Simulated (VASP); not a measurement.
# GaSb (I-4m2) in VASP: single point with PBEsol

Aim: the single point of GaSb with PBEsol.

Program: VASP 6.6.1. These are calculated values, not measurements. Logs are shortened: lines on timing, memory, paths and dates and some standing lists are left out, and cuts for length are marked.

### Step 1. The cell of the first run

Symmetry: I-4m2, No. 119, tetragonal system. Conventional cell: a = 4.278 Å, b = 4.278 Å, c = 6.166 Å, α = 90.00°, β = 90.00°, γ = 90.00°. Ga (site symmetry -4m2) has 4 Sb at 2.64 Å within 3.5 Å. Within 3.5 Å of Sb (site symmetry -4m2) lie 4 Ga at 2.64 Å.

### Step 2. Single point, PBEsol (strained cell)

INCAR reads:

```
SYSTEM = GaSb
PREC = Accurate ; ENCUT = 500
EDIFF = 1E-6 ; ISMEAR = 0
SIGMA = 0.1 ; LREAL = .FALSE.
LASPH = .TRUE. ; NELM = 120
ALGO = Normal ; ISIF = 2
LWAVE = .FALSE. ; LCHARG = .FALSE.
GGA = PS ; NBANDS = 16
GGA_COMPAT = .FALSE.
```

KPOINTS reads:

```
Automatic mesh
0
G
  10 10 10
  0 0 0
```

POSCAR reads:

```
GaSb
1.0
    0.0000000000      3.0251137357      3.0829444406
    3.0251137357      0.0000000000      3.0829444406
    3.0251137357      3.0251137357      0.0000000000
Ga Sb
1 1
Direct
    0.0000000000      0.0000000000      0.0000000000
    0.2500000000      0.2500000000      0.2500000000
```

Potentials or basis: VASP PAW PBE potentials, release 64 (Ga_d, Sb).

Started as:

```bash
cat potpaw_PBE.64/Ga_d/POTCAR potpaw_PBE.64/Sb/POTCAR > POTCAR
mpirun -np 1 vasp_std > vasp.out
```

OUTCAR:

```text
SYSTEM = GaSb
   PREC = Accurate
   ENCUT = 500
   EDIFF = 1E-6
   ISMEAR = 0
   LREAL = .FALSE.
   LASPH = .TRUE.
   NELM = 120
   ISIF = 2
   GGA = PS

 ion  position               nearest neighbor table
   1  0.000  0.000  0.000-   2 2.64   2 2.64   2 2.64   2 2.64
   2  0.250  0.250  0.250-   1 2.64   1 2.64   1 2.64   1 2.64

  LATTYP: Found a body centered tetragonal cell.
 ALAT       =     4.2781568727
 C/A-ratio  =     1.4412488987

  Lattice vectors:

 A1 = (  -3.0251137357,   0.0000000000,   3.0829444406)
 A2 = (   3.0251137357,   0.0000000000,   3.0829444406)
 A3 = (   0.0000000000,   3.0251137357,  -3.0829444406)

Analysis of symmetry for initial positions (statically):
=====================================================================
 Subroutine PRICEL returns:
 Original cell was already a primitive cell.

 Routine SETGRP: Setting up the symmetry group for a
 body centered tetragonal supercell.

 Subroutine GETGRP returns: Found  8 space group operations
 (whereof  8 operations were pure point group operations)
 out of a pool of 16 trial point group operations.

The static configuration has the point symmetry D_2d.

Analysis of symmetry for dynamics (positions and initial velocities):
=====================================================================
 Subroutine PRICEL returns:
 Original cell was already a primitive cell.

 Routine SETGRP: Setting up the symmetry group for a
 body centered tetragonal supercell.

 Subroutine GETGRP returns: Found  8 space group operations
 (whereof  8 operations were pure point group operations)
 out of a pool of 16 trial point group operations.

The dynamic configuration has the point symmetry D_2d.

 Subroutine INISYM returns: Found  8 space group operations
 (whereof  8 operations are pure point group operations),
 and found     1 'primitive' translations

----------------------------------------------------------------------------------------

                                     Primitive cell

  volume of cell :      56.4260

  direct lattice vectors                    reciprocal lattice vectors
     0.000000000  3.025113736  3.082944441    -0.165283042  0.165283042  0.162182618
     3.025113736  0.000000000  3.082944441     0.165283042 -0.165283042  0.162182618
     3.025113736  3.025113736  0.000000000     0.165283042  0.165283042 -0.162182618

  length of vectors
     4.319242936  4.319242936  4.278156873     0.284499858  0.284499858  0.284499858

  position of ions in fractional coordinates (direct lattice)
     0.000000000  0.000000000  0.000000000
     0.250000000  0.250000000  0.250000000

  ion indices of the primitive-cell ions
   primitive index   ion index
                 1           1
                 2           2

----------------------------------------------------------------------------------------

 KPOINTS: Automatic mesh

Automatic generation of k-mesh.
 Grid dimensions read from file:
 generate k-points for:   10   10   10

 Generating k-lattice:

  Cartesian coordinates                     Fractional coordinates (reciprocal lattice)
    -0.016528304  0.016528304  0.016218262     0.100000000 -0.000000000  0.000000000
     0.016528304 -0.016528304  0.016218262    -0.000000000  0.100000000  0.000000000
     0.016528304  0.016528304 -0.016218262     0.000000000  0.000000000  0.100000000

  Length of vectors
     0.028449986  0.028449986  0.028449986

  Shift w.r.t. Gamma in fractional coordinates (k-lattice)
     0.000000000  0.000000000  0.000000000

 Subroutine IBZKPT returns following result:
 ===========================================

 Found    102 irreducible k-points:

 Following reciprocal coordinates:
            Coordinates               Weight
  0.000000  0.000000  0.000000      1.000000
  0.100000 -0.000000  0.000000      8.000000
  0.200000 -0.000000  0.000000      8.000000
  0.300000  0.000000  0.000000      8.000000
  0.400000  0.000000  0.000000      8.000000
  0.500000  0.000000  0.000000      4.000000
[... 16 lines left out ...]
  0.300000  0.300000  0.000000      2.000000
  0.400000  0.300000  0.000000      8.000000
 [... further k-points ...]
   k-points           NKPTS =    102   k-points in BZ     NKDIM =    102   number of bands    NBANDS=     16
   number of dos      NEDOS =    301   number of ions     NIONS =      2
   total plane-waves  NPLWV =  32768
   dimension x,y,z NGX =    32 NGY =   32 NGZ =   32
   dimension x,y,z NGXF=    64 NGYF=   64 NGZF=   64
   ions per type =               1   1
   NGX,Y,Z   is equivalent  to a cutoff of  12.32, 12.32, 12.43 a.u.
   NGXF,Y,Z  is equivalent  to a cutoff of  24.63, 24.63, 24.87 a.u.
 SYSTEM =  GaSb
   PREC   = accura    normal or accurate (medium, high low for compatibility)
   ISTART =      0    job   : 0-new  1-cont  2-samecut
   ICHARG =      2    charge: 1-file 2-atom 10-const
   ISPIN  =      1    spin polarized calculation?
   LNONCOLLINEAR =      F non collinear calculations
   LSORBIT =      F    spin-orbit coupling
   LASPH  =      T    aspherical Exc in radial PAW
   ENCUT  =  500.0 eV  36.75 Ry    6.06 a.u.   7.87  7.87  7.80*2*pi/ulx,y,z
   NELM   =    120;   NELMIN=  2; NELMDL= -5     # of ELM steps
   EDIFF  = 0.1E-05   stopping-criterion for ELM
   LREAL  =      F    real-space projection
   EDIFFG = 0.1E-04   stopping-criterion for IOM
   NSW    =      0    number of steps for IOM
   IBRION =     -1    ionic relax: 0-MD 1-quasi-New 2-CG
   NFREE  =      0    steps in history (QN), initial steepest desc. (CG)
   ISIF   =      2    stress and relaxation
   ISYM   =      2    0-nonsym 1-usesym 2-fastsym
   POTIM  = 0.5000    time-step for ionic-motion
   TEBEG  =    0.0;   TEEND  =   0.0 temperature during run
   PSTRESS=    0.0 pullay stress
   NELECT =      18.0000    total number of electrons
   NUPDOWN=      -1.0000    fix difference up-down
   EMIN   =  10.00;   EMAX   =-10.00  energy-range for DOS
   EFERMI =   0.00;   METHOD = LEGACY
   ISMEAR =     0;   SIGMA  =   0.10  broadening in eV -4-tet -1-fermi 0-gaus
   EFERMI_NEDOS =   21; number of points for ismear=-14 and -15
   IALGO  =     38    algorithm
   IMIX   =      4    mixing-type and parameters
     AMIX     =   0.40;   BMIX     =  1.00
     AMIX_MAG =   1.60;   BMIX_MAG =  1.00
  volume/ion in A,a.u.               =      28.21       190.39
  Fermi-wavevector in a.u.,A,eV,Ry     =   1.118594  2.113837 17.024336  1.251253
  Thomas-Fermi vector in A             =   2.255227
   LORBIT       =      0    0 simple, 1 ext, 2 COOP (PROOUT), +10 PAW based schemes
   GGA     = PS    functional components
   LHFCALC =     F    Hartree Fock is set to
   AEXX    =    0.0000 exact exchange contribution
   IVDW    =     0    specifies the selected vdW correction
   LEPSILON=     F    determine dielectric tensor
   LRPA    =     F    only Hartree local field effects (RPA)
 non-spin polarized calculation
 Gauss-broadening in eV      SIGMA  =   0.10
  energy-cutoff  :      500.00
  volume of cell :       56.43
 maximum number of plane-waves:      1445
   NGX = 15   NGY = 15   NGZ = 15

 number of electron      17.9999986 magnetization

 Free energy of the ion-electron system (eV)
  ---------------------------------------------------
  ext. energy  EPLUGINS =         0.00000000
  ---------------------------------------------------
  free energy    TOTEN  =        -8.15001883 eV

  energy without entropy =       -8.14986748  energy(sigma->0) =       -8.14994316

 E-fermi :   4.9685     XC(G=0):  -9.3302

 val. band max:        4.9173375853   @ k =   0.0000   0.0000   0.0000
 cond. band min:       4.9706677472   @ k =   0.0000   0.0000   0.0000
 fundamental gap:      0.0533301619
 Fermi energy:         4.9684990599

 k-point     1 :       0.0000    0.0000    0.0000
  band No.  band energies     occupation
      1     -10.1487      2.00000
      2     -10.1463      2.00000
      3     -10.1463      2.00000
      4     -10.0954      2.00000
      5     -10.0936      2.00000
      6      -6.7256      2.00000
[... 8 lines left out ...]
     15      13.3376      0.00000
     16      13.6694      0.00000

 k-point     2 :       0.1000   -0.0000    0.0000
  band No.  band energies     occupation
      1     -10.1503      2.00000
      2     -10.1463      2.00000
      3     -10.1450      2.00000
      4     -10.0956      2.00000
      5     -10.0937      2.00000
      6      -6.6206      2.00000
[... 8 lines left out ...]
     15      12.6867      0.00000
     16      12.9420      0.00000

 k-point     3 :       0.2000   -0.0000    0.0000
  band No.  band energies     occupation
      1     -10.1578      2.00000
      2     -10.1434      2.00000
      3     -10.1419      2.00000
      4     -10.0960      2.00000
      5     -10.0939      2.00000
      6      -6.3149      2.00000
[... 8 lines left out ...]
     15      12.3308      0.00000
     16      12.4539      0.00000

 k-point     4 :       0.3000    0.0000    0.0000
  band No.  band energies     occupation
      1     -10.1671      2.00000
      2     -10.1398      2.00000
      3     -10.1383      2.00000
      4     -10.0961      2.00000
      5     -10.0936      2.00000
      6      -5.8455      2.00000
[... 8 lines left out ...]
     15      12.7036      0.00000
     16      12.7048      0.00000

 k-point     5 :       0.4000    0.0000    0.0000
  band No.  band energies     occupation
      1     -10.1745      2.00000
      2     -10.1373      2.00000
      3     -10.1358      2.00000
      4     -10.0958      2.00000
      5     -10.0931      2.00000
      6      -5.3248      2.00000
[... 8 lines left out ...]
     15      13.6770      0.00000
     16      13.7806      0.00000

 k-point     6 :       0.5000    0.0000    0.0000
  band No.  band energies     occupation
      1     -10.1773      2.00000
      2     -10.1364      2.00000
      3     -10.1349      2.00000
      4     -10.0956      2.00000
      5     -10.0928      2.00000
      6      -5.0569      2.00000
[... 8 lines left out ...]
     15      14.7121      0.00000
     16      14.8714      0.00000

 k-point     7 :       0.1000    0.1000    0.0000
  band No.  band energies     occupation
      1     -10.1538      2.00000
      2     -10.1439      2.00000
      3     -10.1439      2.00000
      4     -10.0951      2.00000
      5     -10.0944      2.00000
      6      -6.5883      2.00000
[... 8 lines left out ...]
     15      11.7974      0.00000
     16      13.7947      0.00000

 k-point     8 :       0.2000    0.1000    0.0000
  band No.  band energies     occupation
      1     -10.1598      2.00000
      2     -10.1416      2.00000
      3     -10.1407      2.00000
      4     -10.0952      2.00000
      5     -10.0949      2.00000
      6      -6.3511      2.00000
[... 8 lines left out ...]
     15      12.2435      0.00000
     16      13.3873      0.00000

 k-point     9 :       0.3000    0.1000    0.0000
  band No.  band energies     occupation
      1     -10.1675      2.00000
      2     -10.1391      2.00000
      3     -10.1371      2.00000
      4     -10.0956      2.00000
      5     -10.0949      2.00000
      6      -5.9337      2.00000
[... 8 lines left out ...]
     15      12.7880      0.00000
     16      13.3990      0.00000
[... 172 lines left out ...]
 k-point    19 :       0.5000    0.2000    0.0000
  band No.  band energies     occupation
      1     -10.1820      2.00000
      2     -10.1323      2.00000
      3     -10.1295      2.00000
      4     -10.0972      2.00000
      5     -10.0946      2.00000
      6      -4.8750      2.00000
[... 8 lines left out ...]
     15      14.7558      0.00000
     16      14.8524      0.00000

 k-point    20 :      -0.4000    0.2000    0.0000
  band No.  band energies     occupation
      1     -10.1814      2.00000
      2     -10.1329      2.00000
      3     -10.1304      2.00000
      4     -10.0961      2.00000
      5     -10.0955      2.00000
      6      -4.7835      2.00000
[... 8 lines left out ...]
     15      13.3208      0.00000
     16      14.2596      0.00000

 k-point    21 :      -0.3000    0.2000    0.0000
  band No.  band energies     occupation
      1     -10.1773      2.00000
      2     -10.1343      2.00000
      3     -10.1331      2.00000
      4     -10.0974      2.00000
      5     -10.0941      2.00000
      6      -5.1663      2.00000
[... 8 lines left out ...]
     15      13.3461      0.00000
     16      14.8773      0.00000

 k-point    22 :      -0.2000    0.2000    0.0000
  band No.  band energies     occupation
      1     -10.1706      2.00000
      2     -10.1369      2.00000
      3     -10.1367      2.00000
      4     -10.0978      2.00000
      5     -10.0933      2.00000
      6      -5.6713      2.00000
[... 8 lines left out ...]
     15      13.5932      0.00000
     16      14.2399      0.00000

 k-point    23 :       0.3000    0.3000    0.0000
  band No.  band energies     occupation
      1     -10.1806      2.00000
      2     -10.1295      2.00000
      3     -10.1295      2.00000
      4     -10.1008      2.00000
      5     -10.0929      2.00000
      6      -5.5425      2.00000
[... 8 lines left out ...]
     15      14.7274      0.00000
     16      14.7984      0.00000

 k-point    24 :       0.4000    0.3000    0.0000
  band No.  band energies     occupation
      1     -10.1859      2.00000
      2     -10.1270      2.00000
      3     -10.1262      2.00000
      4     -10.1020      2.00000
      5     -10.0927      2.00000
      6      -5.1099      2.00000
[... 8 lines left out ...]
     15      15.2052      0.00000
     16      15.3138      0.00000

 [... further k-points ...]

------------------------ aborting loop because EDIFF is reached ----------------------------------------

  FORCE on cell =-STRESS in cart. coord.  units (eV):
  Direction    XX          YY          ZZ          XY          YZ          ZX
  --------------------------------------------------------------------------------------
  -------------------------------------------------------------------------------------
  Total        0.3411301      0.3411301      0.0353191      0.0000000      0.0000000      0.0000000
  in kB        9.6861566      9.6861566      1.0028630      0.0000000      0.0000000      0.0000000
  external PRESSURE =       6.7917254 kB  Pullay stress =       0.0000000 kB

 VOLUME and BASIS-vectors are now :
 -----------------------------------------------------------------------------
  energy-cutoff  :      500.00
  volume of cell :       56.43
      direct lattice vectors                 reciprocal lattice vectors
     0.000000000  3.025113736  3.082944441    -0.165283042  0.165283042  0.162182618
     3.025113736  0.000000000  3.082944441     0.165283042 -0.165283042  0.162182618
     3.025113736  3.025113736  0.000000000     0.165283042  0.165283042 -0.162182618

 POSITION                                       TOTAL-FORCE (eV/Angst)
 -----------------------------------------------------------------------------------
      0.00000      0.00000      0.00000        -0.000000     -0.000000      0.000000
      1.51256      1.51256      1.54147         0.000000      0.000000      0.000000
 -----------------------------------------------------------------------------------
    total drift:                               -0.000000     -0.000000      0.000001

  FREE ENERGIE OF THE ION-ELECTRON SYSTEM (eV)
  ---------------------------------------------------
  free  energy   TOTEN  =        -8.1500188312 eV

  energy  without entropy=       -8.1498674841  energy(sigma->0) =       -8.14994316
```

Run time: 46 s. Hardware: 1 thread of Intel Xeon 8481C, shared host; peak memory 0.24 GiB.

Results:

```
Free energy            : -8.1500 eV
Pressure               : 0.7 GPa
Band gap on the k mesh : 0.05 eV
```

Stress tensor (GPa, compression positive):
```
0.97 0.00 0.00
0.00 0.97 0.00
0.00 0.00 0.10
```

Caveat: the cell differs from its parent crystal (strained cell); semilocal functionals underestimate gaps, and a narrow one can read as zero; the PAW data sets were made with another functional, which shifts forces and pressure a little; spin-orbit coupling is left out, which moves the levels of the heavy elements.
